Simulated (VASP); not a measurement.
A run of VASP 6.6.1 is set up as follows.

File INCAR:

```
SYSTEM = C
PREC = Accurate
ENCUT = 520
EDIFF = 1E-6
ISMEAR = 0
SIGMA = 0.1
LREAL = .FALSE.
LASPH = .TRUE.
NELM = 150
ALGO = Normal
ISIF = 2
LWAVE = .FALSE.
LCHARG = .FALSE.
ISPIN = 2
MAGMOM = 1 1 1 1
LORBIT = 11
GGA = PE
NBANDS = 20
```

KPOINTS

```
regular mesh
0
G
  8 8 8
  0 0 0
```

File POSCAR:

```
C
1.0
   -1.4573983733      1.4573983733      2.9632540511
    1.4573983733     -1.4573983733      2.9632540511
    1.4573983733      1.4573983733     -2.9632540511
C
4
Direct
    0.3750000000      0.0010115832      0.1260115832
    0.7510115832      0.1250000000      0.1260115832
    0.9989884168      0.6250000000      0.8739884168
    0.8750000000      0.2489884168      0.8739884168
```

Potentials or basis: VASP PAW PBE potentials, release 64 (C).

Command:

```console
$ cat potpaw_PBE.64/C/POTCAR > POTCAR
$ mpirun -np 1 vasp_std > vasp.out
```

Task: Estimate the net moment.

Result: 0.00 μB per cell.

Task: Estimate the pressure.

Result: 0.5 GPa.

Task: What does it give for the largest force?

Result: 0.004 eV/Å.

Task: Predict the band gap on the k mesh.

Result: Zero (filled and empty bands overlap).

Forces in eV/Å, atoms in the order of the input:
```
C    0.004  0.000  0.000
C    0.000  0.004  0.000
C    0.000 -0.004  0.000
C   -0.004  0.000  0.000
```

The PBE single point behind this (4 atoms in its input) took 72 s (wall time) on one MPI rank of Intel Xeon 8481C. The host was shared with other jobs.
